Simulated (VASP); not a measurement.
# Si7BO15 (a cell with a defect) in VASP: a series of runs

The runs below take Si7BO15 (a cell with a defect) through single point, with LDA, PBE.

Everything below comes from runs of VASP 6.6.1. Logs are shortened: lines on timing, memory, paths and dates and some standing lists are left out, and cuts for length are marked.

## 1. The cell of the first run

The cell holds a defect, 23 atoms: a = 8.726 Å, b = 8.726 Å, c = 7.186 Å, α = 65.69°, β = 65.69°, γ = 48.63°.

## 2. Single point, LDA

Input file INCAR:

```
SYSTEM = Si7BO15
PREC     = Accurate       ! precision mode
ENCUT    = 520            ! plane-wave cutoff, eV
EDIFF    = 1E-6           ! SCF threshold, eV
ISMEAR   = -1             ! smearing method
SIGMA    = 0.01           ! smearing width, eV
LREAL    = .False.        ! projectors in reciprocal space
LASPH    = .True.         ! aspherical terms in the spheres
NELM     = 120            ! most SCF steps
ALGO     = Normal         ! electronic algorithm
ISIF     = 2              ! what is computed and relaxed
LWAVE    = .False.        ! write WAVECAR
LCHARG   = .False.        ! write CHGCAR
GGA      = CA             ! functional
NBANDS   = 78             ! bands
NELECT   = 120.0        
GGA_COMPAT= .False.
```

Input file KPOINTS:

```
Automatic mesh
0
Gamma
  1 1 1
  0.25 0.25 0.25
```

Input file POSCAR:

```
Si7BO15
1.0
    0.0000000000      5.0813926894      7.0944098913
    5.0813926894      0.0000000000      7.0944098913
    5.0813926894      5.0813926894      0.0000000000
Si B O
7 1 15
Direct
    0.2317487166      0.2595048397      0.4685797960
    0.7499792310      0.7501646831      0.9853059829
    0.1188129098      0.6428210219      0.1017714798
    0.5995930778      0.1061107925      0.5872074734
    0.4174929791      0.8312742641      0.4039735098
    0.8893932732      0.3571483707      0.8767476033
    0.0296441191     -0.0169748310      0.2699154022
    0.4971871984      0.5542160523      0.7976884688
    0.0334201084      0.2923292206      0.6517191077
    0.5724875927      0.7582212760      0.1860608876
    1.0919577354      0.7768554680      0.2313209610
    0.3737173848      0.2863344443      0.5387585987
    0.9023820598      0.7726299009      1.0258529133
    0.1857961756      0.9199118027      0.3976686407
    0.6573188634      0.4247984315      0.9043144983
    0.0058748124      0.1582259607      0.0593640750
    0.5305217965      0.6311341562      0.5867103591
    0.4000964212      0.0196054482      0.4344746797
    0.8746019410      0.5498950884      0.8874405493
    0.3031404075      0.6023666178      0.8969169299
    0.7929458367      0.0909204798      0.4251662926
    0.1640010610      0.4233424980      0.2543189079
    0.6192996700      0.9618428091      0.8088879793
```

Potentials or basis: VASP PAW LDA potentials, release 64 (Si, B, O).

Run with:

```bash
$ cat potpaw_LDA.64/Si/POTCAR potpaw_LDA.64/B/POTCAR potpaw_LDA.64/O/POTCAR > POTCAR
$ mpirun -np 1 vasp_std > vasp.out
```

OUTCAR:

```text
SYSTEM = Si7BO15
   PREC = Accurate
   ENCUT = 520
   EDIFF = 1E-6
   ISMEAR = -1
   LREAL = .False.
   LASPH = .True.
   NELM = 120
   ISIF = 2
   GGA = CA
   NELECT = 120.0

 ion  position               nearest neighbor table
   1  0.232  0.260  0.469-  22 1.61   9 1.61  18 1.63  12 1.68   4 2.91   5 3.10   3 3.10   6 3.12

   2  0.750  0.750  0.985-  10 1.61  19 1.61  13 1.61  23 1.67   3 3.09   6 3.12   5 3.13
   3  0.119  0.643  0.102-  20 1.61  11 1.63  22 1.63  13 1.63   2 3.09   1 3.10
   4  0.600  0.106  0.587-  21 1.56  23 1.56  12 1.58   1 2.91
   5  0.417  0.831  0.404-  10 1.62  17 1.63  14 1.63  18 1.65   1 3.10   2 3.13   7 3.14
   6  0.889  0.357  0.877-   9 1.63  16 1.63  19 1.63  15 1.64   1 3.12   2 3.12
   7  0.030  0.983  0.270-  11 1.61  16 1.61  14 1.62  21 1.67   5 3.14
   8  0.497  0.554  0.798-  20 1.37  17 1.38  15 1.38
   9  0.033  0.292  0.652-   1 1.61   6 1.63
  10  0.572  0.758  0.186-   2 1.61   5 1.62
  11  0.092  0.777  0.231-   7 1.61   3 1.63
  12  0.374  0.286  0.539-   4 1.58   1 1.68
  13  0.902  0.773  0.026-   2 1.61   3 1.63
  14  0.186  0.920  0.398-   7 1.62   5 1.63
  15  0.657  0.425  0.904-   8 1.38   6 1.64
  16  0.006  0.158  0.059-   7 1.61   6 1.63
  17  0.531  0.631  0.587-   8 1.38   5 1.63
  18  0.400  0.020  0.434-   1 1.63   5 1.65
  19  0.875  0.550  0.887-   2 1.61   6 1.63
  20  0.303  0.602  0.897-   8 1.37   3 1.61
  21  0.793  0.091  0.425-   4 1.56   7 1.67
  22  0.164  0.423  0.254-   1 1.61   3 1.63
  23  0.619  0.962  0.809-   4 1.56   2 1.67

  LATTYP: Found a body centered tetragonal cell.
 ALAT       =     7.1861744571
 C/A-ratio  =     1.9744608021

  Lattice vectors:

 A1 = (  -5.0813926894,   0.0000000000,   7.0944098913)
 A2 = (   5.0813926894,   0.0000000000,   7.0944098913)
 A3 = (   0.0000000000,   5.0813926894,  -7.0944098913)

Analysis of symmetry for initial positions (statically):
=====================================================================
 Subroutine PRICEL returns:
 Original cell was already a primitive cell.

 Routine SETGRP: Setting up the symmetry group for a
 body centered tetragonal supercell.

 Subroutine GETGRP returns: Found  1 space group operations
 (whereof  1 operations were pure point group operations)
 out of a pool of 16 trial point group operations.

The static configuration has the point symmetry C_1 .

Analysis of symmetry for dynamics (positions and initial velocities):
=====================================================================
 Subroutine PRICEL returns:
 Original cell was already a primitive cell.

 Routine SETGRP: Setting up the symmetry group for a
 body centered tetragonal supercell.

 Subroutine GETGRP returns: Found  1 space group operations
 (whereof  1 operations were pure point group operations)
 out of a pool of 16 trial point group operations.

The dynamic configuration has the point symmetry C_1 .

 Subroutine INISYM returns: Found  1 space group operations
 (whereof  1 operations are pure point group operations),
 and found     1 'primitive' translations

----------------------------------------------------------------------------------------

                                     Primitive cell

  volume of cell :     366.3632

  direct lattice vectors                    reciprocal lattice vectors
     0.000000000  5.081392689  7.094409891    -0.098398221  0.098398221  0.070478025
     5.081392689  0.000000000  7.094409891     0.098398221 -0.098398221  0.070478025
     5.081392689  5.081392689  0.000000000     0.098398221  0.098398221 -0.070478025

  length of vectors
     8.726465686  8.726465686  7.186174457     0.155985806  0.155985806  0.155985806

  position of ions in fractional coordinates (direct lattice)
     0.231748717  0.259504840  0.468579796
     0.749979231  0.750164683  0.985305983
     0.118812910  0.642821022  0.101771480
     0.599593078  0.106110792  0.587207473
     0.417492979  0.831274264  0.403973510
     0.889393273  0.357148371  0.876747603
[... 15 lines left out ...]
     0.164001061  0.423342498  0.254318908
     0.619299670  0.961842809  0.808887979

  ion indices of the primitive-cell ions
   primitive index   ion index
                 1           1
                 2           2
                 3           3
                 4           4
                 5           5
                 6           6
[... 15 lines left out ...]
                22          22
                23          23

----------------------------------------------------------------------------------------

 KPOINTS: Automatic mesh

Automatic generation of k-mesh.
 Grid dimensions read from file:
 generate k-points for:    1    1    1

 Generating k-lattice:

  Cartesian coordinates                     Fractional coordinates (reciprocal lattice)
    -0.098398221  0.098398221  0.070478025     1.000000000  0.000000000  0.000000000
     0.098398221 -0.098398221  0.070478025     0.000000000  1.000000000  0.000000000
     0.098398221  0.098398221 -0.070478025    -0.000000000 -0.000000000  1.000000000

  Length of vectors
     0.155985806  0.155985806  0.155985806

  Shift w.r.t. Gamma in fractional coordinates (k-lattice)
     0.250000000  0.250000000  0.250000000

 Subroutine IBZKPT returns following result:
 ===========================================

 Found      4 irreducible k-points:

 Following reciprocal coordinates:
            Coordinates               Weight
  0.250000  0.250000  0.250000      2.000000
  0.250000  0.000000  0.000000      2.000000
  0.000000  0.000000 -0.250000      2.000000
  0.000000  0.250000  0.000000      2.000000
   k-points           NKPTS =      4   k-points in BZ     NKDIM =      4   number of bands    NBANDS=     78
   number of dos      NEDOS =    301   number of ions     NIONS =     23
   total plane-waves  NPLWV = 264600
   dimension x,y,z NGX =    70 NGY =   70 NGZ =   54
   dimension x,y,z NGXF=   140 NGYF=  140 NGZF=  108
   ions per type =               7   1  15
   NGX,Y,Z   is equivalent  to a cutoff of  13.34, 13.34, 12.49 a.u.
   NGXF,Y,Z  is equivalent  to a cutoff of  26.67, 26.67, 24.98 a.u.
 SYSTEM =  Si7BO15
   PREC   = accura    normal or accurate (medium, high low for compatibility)
   ISTART =      0    job   : 0-new  1-cont  2-samecut
   ICHARG =      2    charge: 1-file 2-atom 10-const
   ISPIN  =      1    spin polarized calculation?
   LNONCOLLINEAR =      F non collinear calculations
   LSORBIT =      F    spin-orbit coupling
   LASPH  =      T    aspherical Exc in radial PAW
   ENCUT  =  520.0 eV  38.22 Ry    6.18 a.u.  16.23 16.23 13.36*2*pi/ulx,y,z
   NELM   =    120;   NELMIN=  2; NELMDL= -5     # of ELM steps
   EDIFF  = 0.1E-05   stopping-criterion for ELM
   LREAL  =      F    real-space projection
   EDIFFG = 0.1E-04   stopping-criterion for IOM
   NSW    =      0    number of steps for IOM
   IBRION =     -1    ionic relax: 0-MD 1-quasi-New 2-CG
   NFREE  =      0    steps in history (QN), initial steepest desc. (CG)
   ISIF   =      2    stress and relaxation
   ISYM   =      2    0-nonsym 1-usesym 2-fastsym
   POTIM  = 0.5000    time-step for ionic-motion
   TEBEG  =    0.0;   TEEND  =   0.0 temperature during run
   PSTRESS=    0.0 pullay stress
   NELECT =     120.0000    total number of electrons
   NUPDOWN=      -1.0000    fix difference up-down
   EMIN   =  10.00;   EMAX   =-10.00  energy-range for DOS
   EFERMI =   0.00;   METHOD = LEGACY
   ISMEAR =    -1;   SIGMA  =   0.01  broadening in eV -4-tet -1-fermi 0-gaus
   EFERMI_NEDOS =   21; number of points for ismear=-14 and -15
   IALGO  =     38    algorithm
   IMIX   =      4    mixing-type and parameters
     AMIX     =   0.40;   BMIX     =  1.00
     AMIX_MAG =   1.60;   BMIX_MAG =  1.00
  volume/ion in A,a.u.               =      15.93       107.49
  Fermi-wavevector in a.u.,A,eV,Ry     =   1.128491  2.132538 17.326900  1.273491
  Thomas-Fermi vector in A             =   2.265181
   LORBIT       =      0    0 simple, 1 ext, 2 COOP (PROOUT), +10 PAW based schemes
   GGA     = CA    functional components
   LHFCALC =     F    Hartree Fock is set to
   AEXX    =    0.0000 exact exchange contribution
   IVDW    =     0    specifies the selected vdW correction
   LEPSILON=     F    determine dielectric tensor
   LRPA    =     F    only Hartree local field effects (RPA)
 non-spin polarized calculation
  energy-cutoff  :      520.00
  volume of cell :      366.36
 maximum number of plane-waves:      9873
 NGX is ok and might be reduce to    70

 number of electron     119.9999998 magnetization

 Free energy of the ion-electron system (eV)
  ---------------------------------------------------
  ext. energy  EPLUGINS =         0.00000000
  ---------------------------------------------------
  free energy    TOTEN  =      -198.07292279 eV

  energy without entropy =     -198.07292279  energy(sigma->0) =     -198.07292279

 E-fermi :  -0.7472     XC(G=0):  -8.2945

 val. band max:       -1.0113774341   @ k =   0.2500   0.2500   0.2500
 cond. band min:       3.3806486247   @ k =   0.0000   0.0000  -0.2500
 fundamental gap:      4.3920260588
 Fermi energy:        -0.7471561979

 k-point     1 :       0.2500    0.2500    0.2500
  band No.  band energies     occupation
      1     -20.3346      2.00000
      2     -19.7756      2.00000
      3     -19.6154      2.00000
      4     -19.5053      2.00000
      5     -19.1722      2.00000
      6     -19.0897      2.00000
[... 64 lines left out ...]
     71       8.0653      0.00000
     72       8.1336      0.00000

 k-point     2 :       0.2500    0.0000    0.0000
  band No.  band energies     occupation
      1     -20.3240      2.00000
      2     -19.8136      2.00000
      3     -19.6212      2.00000
      4     -19.4788      2.00000
      5     -19.1900      2.00000
      6     -19.0781      2.00000
[... 64 lines left out ...]
     71       8.0616      0.00000
     72       8.1600      0.00000

 k-point     3 :       0.0000    0.0000   -0.2500
  band No.  band energies     occupation
      1     -20.3266      2.00000
      2     -19.7933      2.00000
      3     -19.6499      2.00000
      4     -19.4652      2.00000
      5     -19.1978      2.00000
      6     -19.0698      2.00000
[... 64 lines left out ...]
     71       8.0389      0.00000
     72       8.2305      0.00000

 k-point     4 :       0.0000    0.2500    0.0000
  band No.  band energies     occupation
      1     -20.3359      2.00000
      2     -19.7621      2.00000
      3     -19.6161      2.00000
      4     -19.5279      2.00000
      5     -19.1641      2.00000
      6     -19.0784      2.00000
[... 64 lines left out ...]
     71       8.0791      0.00000
     72       8.2296      0.00000
 [bands above 72 left out]

------------------------ aborting loop because EDIFF is reached ----------------------------------------

  FORCE on cell =-STRESS in cart. coord.  units (eV):
  Direction    XX          YY          ZZ          XY          YZ          ZX
  --------------------------------------------------------------------------------------
  -------------------------------------------------------------------------------------
  Total      -16.3125802    -21.4138892    -17.0732631      0.5655237     -1.3312359      0.4291588
  in kB      -71.3380859    -93.6471025    -74.6647004      2.4731452     -5.8217533      1.8767948
  external PRESSURE =     -79.8832963 kB  Pullay stress =       0.0000000 kB

 VOLUME and BASIS-vectors are now :
 -----------------------------------------------------------------------------
  energy-cutoff  :      520.00
  volume of cell :      366.36
      direct lattice vectors                 reciprocal lattice vectors
     0.000000000  5.081392689  7.094409891    -0.098398221  0.098398221  0.070478025
     5.081392689  0.000000000  7.094409891     0.098398221 -0.098398221  0.070478025
     5.081392689  5.081392689  0.000000000     0.098398221  0.098398221 -0.070478025

 POSITION                                       TOTAL-FORCE (eV/Angst)
 -----------------------------------------------------------------------------------
      3.69968      3.55864      3.48515         0.000427     -0.002766      0.023769
      8.81861      8.81767     10.64264         0.030519     -0.066528      0.021153
      3.78357      1.12088      5.40334        -0.023202     -0.030993     -0.010865
      3.52302      6.03060      5.00655         0.007955     -0.024802     -0.001546
      6.27678      4.17419      8.85927        -0.040085      0.055522      0.023246
      6.26991      8.97446      8.84348        -0.027029      0.025257      0.000296
[... 15 lines left out ...]
      3.44346      2.12565      4.16686         0.225894      0.153776      0.193361
      8.99778      7.25718     11.21727        -0.217385      0.123079      0.098821
 -----------------------------------------------------------------------------------
    total drift:                               -0.001397     -0.000015      0.000265

  FREE ENERGIE OF THE ION-ELECTRON SYSTEM (eV)
  ---------------------------------------------------
  free  energy   TOTEN  =      -198.0729227883 eV

  energy  without entropy=     -198.0729227883  energy(sigma->0) =     -198.07292279
```

Run time: 4.8 min. Hardware: 1 thread of Intel Xeon 8481C, shared host; peak memory 0.45 GiB.

What came out:

```
Free energy   : -198.0729 eV
Largest force : 0.499 eV/Å
```

Forces in eV/Å, atoms in the order of the input:
```
Si   0.000 -0.003  0.024
Si   0.031 -0.067  0.021
Si  -0.023 -0.031 -0.011
Si   0.008 -0.025 -0.002
Si  -0.040  0.056  0.023
Si  -0.027  0.025  0.000
Si   0.064  0.002 -0.022
B   -0.020 -0.021 -0.037
O    0.131  0.183  0.235
O    0.152  0.054  0.229
O   -0.028 -0.233  0.093
O   -0.392  0.091 -0.295
O   -0.201  0.168 -0.245
O   -0.261 -0.087  0.136
O   -0.108 -0.177  0.356
O    0.098 -0.134 -0.197
O    0.337 -0.162 -0.083
O    0.110 -0.201 -0.203
O    0.170 -0.054 -0.252
O    0.152  0.251  0.081
O   -0.159  0.088 -0.143
O    0.226  0.154  0.193
O   -0.217  0.123  0.099
```

Caveat: the cell carries a net charge on a neutralising background, which shifts energy and pressure; the cell is charged against a uniform background, so pressure and absolute levels hang on convention.

## 3. Single point, PBE

Input file INCAR:

```
PREC = Accurate
ENCUT = 520
EDIFF = 1E-6
ISMEAR = -1
SIGMA = 0.01
LREAL = F
LASPH = T
NELM = 120
ALGO = Normal
ISIF = 2
LWAVE = F
LCHARG = F
GGA = PE
NBANDS = 78
NELECT = 120.0
GGA_COMPAT = F
```

Input file KPOINTS:

```
regular mesh
0
Gamma
  1 1 1
```

POSCAR is that of step 2.

Potentials or basis: VASP PAW PBE potentials, release 64 (Si, B, O).

Run with:

```bash
$ cat potpaw_PBE.64/Si/POTCAR potpaw_PBE.64/B/POTCAR potpaw_PBE.64/O/POTCAR > POTCAR
$ mpirun -np 1 vasp_gam > vasp.out
```

It used 68 s of CPU time on 1 thread of Intel(R) Xeon(R) Processor (Emerald Rapids), on a shared host.

The run converged. Its results:

| Quantity | Value |
| --- | --- |
| Free energy | -181.6739 eV |
| Largest force | 0.071 eV/Å |

Forces on the atoms (eV/Å):
```
Si  -0.008 -0.016  0.002
Si   0.020 -0.038  0.022
Si  -0.007 -0.013  0.000
Si  -0.017  0.002  0.021
Si  -0.006  0.017  0.009
Si  -0.024  0.039 -0.007
Si   0.038  0.012 -0.004
B    0.007 -0.004 -0.020
O    0.011  0.005  0.009
O    0.015  0.000  0.010
O   -0.008 -0.016  0.010
O    0.025 -0.030 -0.001
O    0.015  0.016 -0.005
O   -0.018 -0.007 -0.007
O    0.003  0.013  0.010
O   -0.012 -0.041 -0.003
O   -0.005 -0.031  0.006
O   -0.008  0.003 -0.017
O    0.000 -0.003 -0.007
O    0.010  0.016 -0.014
O   -0.027  0.007  0.020
O    0.004  0.009  0.000
O   -0.007  0.063 -0.032
```

Levels at points of the mesh, in eV from the Fermi level:
```csv
k point,band 57,band 58,band 59,band 60,band 61,band 62,band 63,band 64
"(0.00, 0.00, 0.00)",-0.86,-0.59,-0.42,-0.26,4.12,5.24,6.54,7.39
```

Caveat: the k points lie up to 0.98 Å⁻¹ apart, too coarse for converged energies, forces and pressures; the cell carries a net charge on a neutralising background, which shifts energy and pressure; the cell is charged against a uniform background, so pressure and absolute levels hang on convention.
